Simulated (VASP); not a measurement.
HfSiO4, 12 atoms in the cell. The typed cell holds 12 atoms: a = 5.522 Å, b = 5.522 Å, c = 5.522 Å, α = 106.95°, β = 106.95°, γ = 114.64°.  This cell differs from its parent crystal: atoms moved at random.

| Quantity | Value |
| --- | --- |
| Program | VASP 6.6.1 |
| Task | single point |
| Functional | PBEsol |
| Potentials or basis | VASP PAW PBE potentials, release 64 (Hf_pv, Si, O) |
| Cutoff | 600 eV |
| k mesh | 6 × 6 × 6 |
| Occupations | fermi-dirac, width 0.05 eV |
| Spin | no spin polarisation |
| Dipole correction | no |
| Further INCAR settings | ALGO = Normal; EDIFF = 1e-06; NBANDS = 50 |

Potentials or basis: VASP PAW PBE potentials, release 64 (Hf_pv, Si, O).

The run is started by

```console
$ cat potpaw_PBE.64/Hf_pv/POTCAR potpaw_PBE.64/Si/POTCAR potpaw_PBE.64/O/POTCAR > POTCAR
$ mpirun -np 1 vasp_std > vasp.out
```

Hardware: 1 thread of AMD EPYC 9R45 (Zen 5), with other jobs on the host.

Task: How long does it take, and how much memory?

Result: It took 11 min on 1 thread of AMD EPYC 9R45 (Zen 5), with other jobs on the host, peak memory 0.76 GiB. Counts: scf iterations 14, k points 112.
